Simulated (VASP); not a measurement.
# C in VASP: single point with LDA

Aim: the single point of C with LDA.

Program: VASP 6.6.1. These are calculated values, not measurements. Logs are shortened: lines on timing, memory, paths and dates and some standing lists are left out, and cuts for length are marked.

**1. The cell of the first run**

The cell holds a sheet with vacuum, 2 atoms: a = 2.444 Å, b = 2.444 Å, c = 23.800 Å, α = 90.00°, β = 90.00°, γ = 120.00°.

**2. Single point, LDA**

INCAR reads:

```
PREC = Accurate ; ENCUT = 520
EDIFF = 1E-6 ; ISMEAR = 0
SIGMA = 0.03 ; LREAL = F
LASPH = T ; NELM = 120
ALGO = Normal ; ISIF = 2
LWAVE = F ; LCHARG = F
LDIPOL = T ; IDIPOL = 3
DIPOL = 0.5 0.5 0.294 ; NBANDS = 11
GGA_COMPAT = F ; NELMDL = -8
```

KPOINTS reads:

```
regular mesh
0
Gamma
  18 18 1
```

POSCAR reads:

```
C
1.0
    2.4444568856      0.0000000000      0.0000000000
   -1.2222284428      2.1169617614      0.0000000000
    0.0000000000      0.0000000000     23.8000000000
C
2
Direct
    0.3333333333      0.6666666667      0.2941176471
    0.6666666667      0.3333333333      0.2941176471
```

Potentials or basis: VASP PAW LDA potentials, release 64 (C).

Run with:

```console
$ cat potpaw_LDA.64/C/POTCAR > POTCAR
$ mpirun -np 1 vasp_std > vasp.out
```

OUTCAR:

```text
PREC = Accurate
   ENCUT = 520
   EDIFF = 1E-6
   ISMEAR = 0
   LREAL = F
   LASPH = T
   NELM = 120
   ISIF = 2
   NELMDL = -8

 ion  position               nearest neighbor table
   1  0.333  0.667  0.294-   2 1.41   2 1.41   2 1.41
   2  0.667  0.333  0.294-   1 1.41   1 1.41   1 1.41

  LATTYP: Found a hexagonal cell.
 ALAT       =     2.4444568856
 C/A-ratio  =     9.7363140828

  Lattice vectors:

 A1 = (   2.4444568856,   0.0000000000,   0.0000000000)
 A2 = (  -1.2222284428,   2.1169617614,   0.0000000000)
 A3 = (   0.0000000000,   0.0000000000,  23.8000000000)

Analysis of symmetry for initial positions (statically):
=====================================================================
 Subroutine PRICEL returns:
 Original cell was already a primitive cell.

 Routine SETGRP: Setting up the symmetry group for a
 hexagonal supercell.

 Subroutine GETGRP returns: Found 24 space group operations
 (whereof 12 operations were pure point group operations)
 out of a pool of 24 trial point group operations.

The static configuration has the point symmetry C_6v.
 The point group associated with its full space group is D_6h.

Analysis of symmetry for dynamics (positions and initial velocities):
=====================================================================
 Subroutine PRICEL returns:
 Original cell was already a primitive cell.

 Routine SETGRP: Setting up the symmetry group for a
 hexagonal supercell.

 Subroutine GETGRP returns: Found 24 space group operations
 (whereof 12 operations were pure point group operations)
 out of a pool of 24 trial point group operations.

The dynamic configuration has the point symmetry C_6v.
 The point group associated with its full space group is D_6h.

 Subroutine INISYM returns: Found 24 space group operations
 (whereof 12 operations are pure point group operations),
 and found     1 'primitive' translations

----------------------------------------------------------------------------------------

                                     Primitive cell

  volume of cell :     123.1608

  direct lattice vectors                    reciprocal lattice vectors
     2.444456886  0.000000000  0.000000000     0.409088827  0.236187544  0.000000000
    -1.222228443  2.116961761  0.000000000     0.000000000  0.472375089  0.000000000
     0.000000000  0.000000000 23.800000000     0.000000000  0.000000000  0.042016807

  length of vectors
     2.444456886  2.444456886 23.800000000     0.472375089  0.472375089  0.042016807

  position of ions in fractional coordinates (direct lattice)
     0.333333333  0.666666667  0.294117647
     0.666666667  0.333333333  0.294117647
[... 94 lines left out ...]
   IALGO  =     38    algorithm
   IMIX   =      4    mixing-type and parameters
     AMIX     =   0.40;   BMIX     =  1.00
     AMIX_MAG =   1.60;   BMIX_MAG =  1.00
  volume/ion in A,a.u.               =      61.58       415.56
  Fermi-wavevector in a.u.,A,eV,Ry     =   0.658083  1.243597  5.892320  0.433073
  Thomas-Fermi vector in A             =   1.729793
   LORBIT       =      0    0 simple, 1 ext, 2 COOP (PROOUT), +10 PAW based schemes
   GGA     = CA    functional components
   LHFCALC =     F    Hartree Fock is set to
   AEXX    =    0.0000 exact exchange contribution
   IVDW    =     0    specifies the selected vdW correction
   LEPSILON=     F    determine dielectric tensor
   LRPA    =     F    only Hartree local field effects (RPA)
 non-spin polarized calculation
 Gauss-broadening in eV      SIGMA  =   0.03
  energy-cutoff  :      520.00
  volume of cell :      123.16
 maximum number of plane-waves:      3366
   NGX =  9   NGY =  9   NGZ = 89

 dipolmoment           0.000000      0.000000     -0.000000 electrons x Angstroem

 number of electron       7.9999998 magnetization

 dipolmoment           0.000000      0.000000      0.000002 electrons x Angstroem

 Free energy of the ion-electron system (eV)
  ---------------------------------------------------
  ext. energy  EPLUGINS =         0.00000000
  ---------------------------------------------------
  free energy    TOTEN  =       -20.17430872 eV

  energy without entropy =      -20.17409976  energy(sigma->0) =      -20.17420424

 E-fermi :  -3.1727     XC(G=0):  -1.8796

 val. band max:       -3.1726935484   @ k =   0.3333   0.3333   0.0000
 cond. band min:      -3.1726935433   @ k =   0.3333   0.3333   0.0000
 fundamental gap:      0.0000000051
 Fermi energy:        -3.1726935460

 k-point     1 :       0.0000    0.0000    0.0000
  band No.  band energies     occupation
      1     -22.6815      2.00000
      2     -10.9908      2.00000
      3      -6.2006      2.00000
      4      -6.2006      2.00000
      5       0.1551      0.00000
      6       1.1015      0.00000
      7       1.3686      0.00000
      8       1.9442      0.00000
      9       2.2806      0.00000
     10       3.3769      0.00000
     11       3.8271      0.00000
[... 309 lines left out ...]
 k-point    24 :       0.3889    0.1111    0.0000
  band No.  band energies     occupation
      1     -17.9315      2.00000
      2     -15.3698      2.00000
      3     -10.4704      2.00000
      4      -5.7625      2.00000
      5      -1.0415      0.00000
      6       5.7814      0.00000
      7       6.8010      0.00000
      8       7.7335      0.00000
      9       8.2987      0.00000
     10       8.7402      0.00000
     11       9.1558      0.00000

 [... further k-points ...]

------------------------ aborting loop because EDIFF is reached ----------------------------------------

 vacuum level on the upper side and lower side of the slab       (xc-potential included)        -0.010        -0.010

  FORCE on cell =-STRESS in cart. coord.  units (eV):
  Direction    XX          YY          ZZ          XY          YZ          ZX
  --------------------------------------------------------------------------------------
  -------------------------------------------------------------------------------------
  Total        0.1519602      0.1519602     -0.0140649      0.0000000      0.0000000     -0.0000000
  in kB        1.9768246      1.9768246     -0.1829678      0.0000000      0.0000000     -0.0000000
  external PRESSURE =       1.2568938 kB  Pullay stress =       0.0000000 kB

 VOLUME and BASIS-vectors are now :
 -----------------------------------------------------------------------------
  energy-cutoff  :      520.00
  volume of cell :      123.16
      direct lattice vectors                 reciprocal lattice vectors
     2.444456886  0.000000000  0.000000000     0.409088827  0.236187544  0.000000000
    -1.222228443  2.116961761  0.000000000     0.000000000  0.472375089  0.000000000
     0.000000000  0.000000000 23.800000000     0.000000000  0.000000000  0.042016807

 POSITION                                       TOTAL-FORCE (eV/Angst)
 -----------------------------------------------------------------------------------
     -0.00000      1.41131      7.00000         0.000000     -0.000000      0.000000
      1.22223      0.70565      7.00000        -0.000000      0.000000     -0.000000
 -----------------------------------------------------------------------------------
    total drift:                                0.000000      0.000000      0.000022

  FREE ENERGIE OF THE ION-ELECTRON SYSTEM (eV)
  ---------------------------------------------------
  free  energy   TOTEN  =       -20.1743087220 eV

  energy  without entropy=      -20.1740997629  energy(sigma->0) =      -20.17420424

 vacuum level on the upper side and lower side of the slab         1.296         1.296
```

OSZICAR:

```text
N       E                     dE             d eps       ncg     rms          rms(c)
DAV:   1     0.524944014046E+02    0.52494E+02   -0.32440E+03   846   0.514E+02
DAV:   2    -0.163563553977E+02   -0.68851E+02   -0.59260E+02  1140   0.115E+02
DAV:   3    -0.216603592305E+02   -0.53040E+01   -0.52974E+01  1155   0.410E+01
[... 14 lines left out ...]
DAV:  18    -0.201742560942E+02   -0.11920E-03   -0.73732E-06   948   0.112E-02    0.411E-03
DAV:  19    -0.201742937828E+02   -0.37689E-04   -0.15134E-06   939   0.398E-03    0.524E-03
DAV:  20    -0.201743052260E+02   -0.11443E-04   -0.18379E-07   977   0.209E-03    0.861E-04
DAV:  21    -0.201743078331E+02   -0.26071E-05   -0.51088E-08   907   0.841E-04    0.879E-04
DAV:  22    -0.201743087220E+02   -0.88893E-06   -0.73688E-09   935   0.331E-04
   1 F= -.20174309E+02 E0= -.20174204E+02  d E =-.208959E-03
```

Wall time 70 s (1 thread of Intel Xeon (Emerald Rapids), shared host); peak memory 0.2 GiB.

Results:

* Free energy: -20.1743 eV
* Band gap on the k mesh: zero (filled and empty bands touch)
